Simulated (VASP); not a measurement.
# Zr3TiN4 (Pm-3m) in VASP: settings compared

The runs below take Zr3TiN4 through single point, relaxation of cell and atoms, with PBE, r2SCAN.

Everything below comes from runs of VASP 6.6.1. Logs are shortened: lines on timing, memory, paths and dates and some standing lists are left out, and cuts for length are marked.

## Step 1: The cell of the first run

Symmetry: Pm-3m, No. 221, cubic system. The conventional cell has a = 4.527 Å, b = 4.527 Å, c = 4.527 Å, α = 90.00°, β = 90.00°, γ = 90.00°. Zr (site symmetry 4/mmm) has 6 N at 2.26 Å within 3.0 Å. Within 3.0 Å of Ti (site symmetry m-3m) lie 6 N at 2.26 Å. N (site symmetry 4/mmm) has 4 Zr at 2.26 Å and 2 Ti at 2.26 Å within 3.0 Å. Within 3.0 Å of N (site symmetry m-3m) lie 6 Zr at 2.26 Å.

## Step 2: Single point, PBE, collinear spin

Contents of INCAR:

```
ALGO = Normal ; EDIFF = 1E-6
ENCUT = 520 ; GGA = PE
ISIF = 2 ; ISMEAR = 0
ISPIN = 2 ; LASPH = True
LCHARG = False ; LMAXMIX = 4
LORBIT = 11 ; LREAL = False
LWAVE = False ; MAGMOM = 0 0 0 1 0 0 0 0
NBANDS = 48 ; NELM = 150
PREC = Accurate ; SIGMA = 0.1
```

Contents of KPOINTS:

```
k-points
0
Gamma
  4 4 4
```

Contents of POSCAR:

```
Zr3TiN4
1.0
    4.5272824000      0.0000000000      0.0000000000
    0.0000000000      4.5272824000      0.0000000000
    0.0000000000      0.0000000000      4.5272824000
Zr Ti N
3 1 4
Direct
    0.0000000000      0.0000000000      0.5000000000
    0.5000000000      0.0000000000      0.0000000000
    0.0000000000      0.5000000000      0.0000000000
    0.5000000000      0.5000000000      0.5000000000
    0.5000000000      0.5000000000      0.0000000000
    0.0000000000      0.5000000000      0.5000000000
    0.5000000000      0.0000000000      0.5000000000
    0.0000000000      0.0000000000      0.0000000000
```

Potentials or basis: VASP PAW PBE potentials, release 64 (Zr_sv, Ti_sv, N).

Command:

```
$ cat potpaw_PBE.64/Zr_sv/POTCAR potpaw_PBE.64/Ti_sv/POTCAR potpaw_PBE.64/N/POTCAR > POTCAR
$ mpirun -np 1 vasp_std > vasp.out
```

OUTCAR:

```text
EDIFF = 1E-6
   ENCUT = 520
   GGA = PE
   ISIF = 2
   ISMEAR = 0
   ISPIN = 2
   LASPH = True
   LORBIT = 11
   LREAL = False
   NELM = 150
   PREC = Accurate

 ion  position               nearest neighbor table
   1  0.000  0.000  0.500-   6 2.26   7 2.26   8 2.26   8 2.26   6 2.26   7 2.26   2 3.20   3 3.20
                             2 3.20   3 3.20   4 3.20   3 3.20   3 3.20   2 3.20   4 3.20   4 3.20
   2  0.500  0.000  0.000-   5 2.26   7 2.26   8 2.26   7 2.26   5 2.26   8 2.26   1 3.20   4 3.20
                             1 3.20   3 3.20   4 3.20   3 3.20   4 3.20   1 3.20   3 3.20   4 3.20
   3  0.000  0.500  0.000-   5 2.26   6 2.26   8 2.26   6 2.26   8 2.26   5 2.26   1 3.20   4 3.20
                             1 3.20   1 3.20   2 3.20   2 3.20   1 3.20   2 3.20   4 3.20   4 3.20
   4  0.500  0.500  0.500-   5 2.26   6 2.26   7 2.26   5 2.26   7 2.26   6 2.26   2 3.20   3 3.20
                             1 3.20   1 3.20   2 3.20   2 3.20   2 3.20   1 3.20   3 3.20   3 3.20
   5  0.500  0.500  0.000-   2 2.26   3 2.26   4 2.26   4 2.26   2 2.26   3 2.26
   6  0.000  0.500  0.500-   1 2.26   3 2.26   4 2.26   3 2.26   1 2.26   4 2.26
   7  0.500  0.000  0.500-   1 2.26   2 2.26   4 2.26   2 2.26   4 2.26   1 2.26
   8  0.000  0.000  0.000-   1 2.26   2 2.26   3 2.26   1 2.26   3 2.26   2 2.26

  LATTYP: Found a simple cubic cell.
 ALAT       =     4.5272824000

  Lattice vectors:

 A1 = (   4.5272824000,   0.0000000000,   0.0000000000)
 A2 = (   0.0000000000,   4.5272824000,   0.0000000000)
 A3 = (   0.0000000000,   0.0000000000,   4.5272824000)

Analysis of symmetry for initial positions (statically):
=====================================================================
 Subroutine PRICEL returns:
 Original cell was already a primitive cell.

 Routine SETGRP: Setting up the symmetry group for a
 simple cubic supercell.

 Subroutine GETGRP returns: Found 48 space group operations
 (whereof 48 operations were pure point group operations)
 out of a pool of 48 trial point group operations.

The static configuration has the point symmetry O_h .

Analysis of symmetry for dynamics (positions and initial velocities):
=====================================================================
 Subroutine PRICEL returns:
 Original cell was already a primitive cell.

 Routine SETGRP: Setting up the symmetry group for a
 simple cubic supercell.

 Subroutine GETGRP returns: Found 48 space group operations
 (whereof 48 operations were pure point group operations)
[... 158 lines left out ...]
  ext. energy  EPLUGINS =         0.00000000
  ---------------------------------------------------
  free energy    TOTEN  =       -80.44845088 eV

  energy without entropy =      -80.43497561  energy(sigma->0) =      -80.44171325

 E-fermi :  11.5631     XC(G=0): -12.5239

 val. band max:       11.5438745324   @ k =   0.5000   0.2500   0.2500
 cond. band min:      11.6764273270   @ k =   0.2500   0.2500   0.0000
 fundamental gap:      0.1325527946
 Fermi energy:        11.5631100391

 spin component 1

 k-point     1 :       0.0000    0.0000    0.0000
  band No.  band energies     occupation
      1     -46.3273      1.00000
      2     -37.8740      1.00000
      3     -37.7102      1.00000
      4     -37.7102      1.00000
      5     -22.6010      1.00000
      6     -22.6010      1.00000
[... 479 lines left out ...]
     45      16.1076      0.00000
     46      16.1076      0.00000
 Fermi energy:        11.5631100391

 spin component 2

 k-point     1 :       0.0000    0.0000    0.0000
  band No.  band energies     occupation
      1     -46.3275      1.00000
      2     -37.8740      1.00000
      3     -37.7102      1.00000
      4     -37.7102      1.00000
      5     -22.6012      1.00000
      6     -22.6012      1.00000
[... 479 lines left out ...]
     45      16.1075      0.00000
     46      16.1075      0.00000
 [bands above 46 left out]

------------------------ aborting loop because EDIFF is reached ----------------------------------------

  FORCE on cell =-STRESS in cart. coord.  units (eV):
  Direction    XX          YY          ZZ          XY          YZ          ZX
  --------------------------------------------------------------------------------------
  -------------------------------------------------------------------------------------
  Total        0.0558563      0.0558563      0.0558563      0.0000000      0.0000000      0.0000000
  in kB        0.9644285      0.9644285      0.9644285      0.0000000      0.0000000      0.0000000
  external PRESSURE =       0.9644285 kB  Pullay stress =       0.0000000 kB

 VOLUME and BASIS-vectors are now :
 -----------------------------------------------------------------------------
  energy-cutoff  :      520.00
  volume of cell :       92.79
      direct lattice vectors                 reciprocal lattice vectors
     4.527282400  0.000000000  0.000000000     0.220883062  0.000000000  0.000000000
     0.000000000  4.527282400  0.000000000     0.000000000  0.220883062  0.000000000
     0.000000000  0.000000000  4.527282400     0.000000000  0.000000000  0.220883062

 POSITION                                       TOTAL-FORCE (eV/Angst)
 -----------------------------------------------------------------------------------
      0.00000      0.00000      2.26364         0.000000      0.000000      0.000000
      2.26364      0.00000      0.00000         0.000000      0.000000      0.000000
      0.00000      2.26364      0.00000         0.000000      0.000000      0.000000
      2.26364      2.26364      2.26364         0.000000      0.000000      0.000000
      2.26364      2.26364      0.00000         0.000000      0.000000      0.000000
      0.00000      2.26364      2.26364         0.000000      0.000000      0.000000
      2.26364      0.00000      2.26364         0.000000      0.000000      0.000000
      0.00000      0.00000      0.00000         0.000000      0.000000      0.000000
 -----------------------------------------------------------------------------------
    total drift:                                0.000000      0.000000     -0.000000

  FREE ENERGIE OF THE ION-ELECTRON SYSTEM (eV)
  ---------------------------------------------------
  free  energy   TOTEN  =       -80.4484508806 eV

  energy  without entropy=      -80.4349756142  energy(sigma->0) =      -80.44171325

 total charge

# of ion       s       p       d       tot
------------------------------------------
    1        2.168   6.043   1.670   9.881
    2        2.168   6.043   1.670   9.881
    3        2.168   6.043   1.670   9.881
    4        2.147   6.143   1.896  10.186
    5        1.242   2.469   0.000   3.710
    6        1.242   2.469   0.000   3.710
    7        1.242   2.469   0.000   3.710
    8        1.245   2.504   0.000   3.749
--------------------------------------------------
tot         13.621  34.182   6.906  54.709

 magnetization (x)

# of ion       s       p       d       tot
------------------------------------------
    1       -0.000   0.000   0.000   0.000
    2       -0.000   0.000   0.000   0.000
    3       -0.000   0.000   0.000   0.000
    4       -0.000  -0.000  -0.000  -0.000
    5        0.000   0.000   0.000   0.000
    6        0.000   0.000   0.000   0.000
    7        0.000   0.000   0.000   0.000
    8       -0.000   0.000   0.000   0.000
--------------------------------------------------
tot         -0.000   0.000  -0.000  -0.000
```

stdout:

```text
POSCAR found type information on POSCAR ZrTiN
 POSCAR found :  3 types and       8 ions
 scaLAPACK will be used
 LDA part: xc-table for (Slater+PW92), standard interpolation
 POSCAR, INCAR and KPOINTS ok, starting setup
 FFT: planning ... GRIDC
 FFT: planning ... GRID_SOFT
 FFT: planning ... GRID
 WAVECAR not read
 entering main loop
```

Wall time 2.4 min (1 thread of Intel Xeon Platinum 8259CL at 2.50GHz (Skylake/Cascade Lake), shared host); peak memory 0.27 GiB.

What came out:

```
Free energy                                           : -80.4485 eV
Pressure                                              : 0.1 GPa
Band gap on the k mesh                                : zero (filled and empty bands overlap)
Net moment                                            : 0.00 μB per cell
Valence electrons inside the program's atomic spheres : Zr 9.88; Ti 10.19; N 3.71, 3.75 (each value once)
```

## Step 3: Single point, r2SCAN

POSCAR is that of step 2.

Contents of INCAR.step1:

```
SYSTEM = Zr3TiN4
PREC = Accurate ; ENCUT = 520
ISMEAR = 0 ; SIGMA = 0.1
LREAL = .FALSE. ; LASPH = .TRUE.
NELM = 100 ; NBANDS = 44
GGA = PE ; ALGO = Normal
EDIFF = 1E-4 ; LWAVE = .TRUE.
LCHARG = .FALSE.
```

Contents of INCAR.step2:

```
SYSTEM = Zr3TiN4
PREC = Accurate ; ENCUT = 520
EDIFF = 1E-6 ; ISMEAR = 0
SIGMA = 0.1 ; LREAL = .FALSE.
LASPH = .TRUE. ; NELM = 100
ALGO = Normal ; ISIF = 2
LWAVE = .FALSE. ; LCHARG = .FALSE.
METAGGA = R2SCAN ; LMIXTAU = .TRUE.
NBANDS = 44 ; ISTART = 1
```

Contents of KPOINTS:

```
Automatic mesh
0
G
  8 8 8
  0 0 0
```

Potentials or basis: VASP PAW PBE potentials, release 64 (Zr_sv, Ti_sv, N).

Command:

```
$ cat potpaw_PBE.64/Zr_sv/POTCAR potpaw_PBE.64/Ti_sv/POTCAR potpaw_PBE.64/N/POTCAR > POTCAR
$ cp INCAR.step1 INCAR
$ mpirun -np 1 vasp_std > vasp.out
$ cp INCAR.step2 INCAR
$ mpirun -np 1 vasp_std > vasp.out
```

It took 9.9 min on 1 thread of Intel Xeon Platinum 8259CL at 2.50GHz (Skylake/Cascade Lake), shared host; peak memory 0.29 GiB.

It converged, with:

* Free energy: -133.1224 eV
* Pressure: -1.2 GPa
* Band gap on the k mesh: zero (bands 34 and 35 overlap by 4.17 eV)

Levels at points of the mesh, in eV from the Fermi level:
```csv
k point,band 31,band 32,band 33,band 34,band 35,band 36,band 37,band 38
"(0.00, 0.00, 0.00)",-3.23,-3.23,-2.79,-2.79,-2.79,-0.41,-0.41,-0.41
"(0.50, 0.00, 0.00)",-3.57,-3.57,-2.22,-1.93,0.62,0.62,1.23,1.38
"(0.50, 0.50, 0.00)",-4.69,-4.69,0.76,0.76,1.38,1.80,1.93,1.97
"(0.50, 0.50, 0.50)",-5.36,-5.36,1.38,1.38,1.38,3.29,3.29,3.42
```

Caveat: the PAW data sets were made with another functional, which shifts forces and pressure a little.

## Step 4: Relaxation of cell and atoms, PBE

Contents of INCAR:

```
PREC = Accurate
ENCUT = 600
EDIFF = 1E-6
ISMEAR = 0
SIGMA = 0.1
LREAL = False
LASPH = True
NELM = 80
ALGO = Normal
ISIF = 3
LWAVE = False
LCHARG = False
GGA = PE
IBRION = 2
NSW = 100
EDIFFG = -0.01
```

Contents of KPOINTS:

```
Automatic mesh
0
Gamma
  8 8 8
```

POSCAR is that of step 3.

Command:

```
$ cat potpaw_PBE.64/Zr_sv/POTCAR potpaw_PBE.64/Ti_sv/POTCAR potpaw_PBE.64/N/POTCAR > POTCAR
$ mpirun -np 1 vasp_std > vasp.out
```

It took 6.2 min on 1 thread of Intel Xeon Platinum 8259CL at 2.50GHz (Skylake/Cascade Lake), shared host; peak memory 0.29 GiB.

It converged, with:

* Free energy: -80.3658 eV
* Relaxed volume: 11.61 Å³/atom
* Relaxed cell: a = 4.528 Å, b = 4.528 Å, c = 4.528 Å, α = 90.00°, β = 90.00°, γ = 90.00°
* Space group after relaxing (to 0.1 Å): Pm-3m (No. 221)
* Energy gained by relaxing: 0.0 meV/atom
* Ionic steps: 3
* Pressure after relaxing: 0.0 GPa
* Band gap on the k mesh: zero (bands 34 and 35 overlap by 3.79 eV)

Final structure:
```
Zr Ti N
1.0
     4.52845    0.00000    0.00000
     0.00000    4.52845    0.00000
     0.00000    0.00000    4.52845
Zr Ti N
3 1 4
Direct
  0.00000 0.00000 0.50000
  0.50000 0.00000 0.00000
  0.00000 0.50000 0.00000
  0.50000 0.50000 0.50000
  0.50000 0.50000 0.00000
  0.00000 0.50000 0.50000
  0.50000 0.00000 0.50000
  0.00000 0.00000 0.00000
```

Levels at points of the mesh, in eV from the Fermi level:
| k point | band 32 | band 33 | band 34 | band 35 | band 36 | band 37 |
| --- | --- | --- | --- | --- | --- | --- |
| (0.00, 0.00, 0.00) | -2.87 | -2.44 | -2.44 | -2.44 | -0.41 | -0.41 |
| (0.50, 0.00, 0.00) | -3.21 | -2.20 | -1.91 | 0.62 | 0.62 | 1.14 |
| (0.50, 0.50, 0.00) | -4.35 | 0.75 | 0.75 | 1.35 | 1.68 | 1.86 |
| (0.50, 0.50, 0.50) | -4.99 | 1.35 | 1.35 | 1.35 | 3.18 | 3.18 |

## Step 5: Overview

| task | level | spin | cell | k mesh | cutoff (eV) | gap on the mesh (eV) | pressure (GPa) |
| --- | --- | --- | --- | --- | --- | --- | --- |
| single point | PBE | collinear | as given | 4 × 4 × 4 | 520 | none | 0.1 |
| single point | r2SCAN | off | as given | 8 × 8 × 8 | 520 | none | -1.2 |
| relaxation of cell and atoms | PBE | off | relaxed | 8 × 8 × 8 | 600 | none | 0.0 |

Alike in all rows: potentials or basis VASP PAW PBE potentials, release 64 (Zr_sv, Ti_sv, N); smearing gaussian 0.1 eV.

Caveats: the PAW data sets were made with another functional, which shifts forces and pressure a little (at least some runs).

Total energies depend on the potentials used, so only differences within one code and one set of settings carry meaning.

The gap in the log of VASP goes by the Fermi energy; the results here count the filled bands.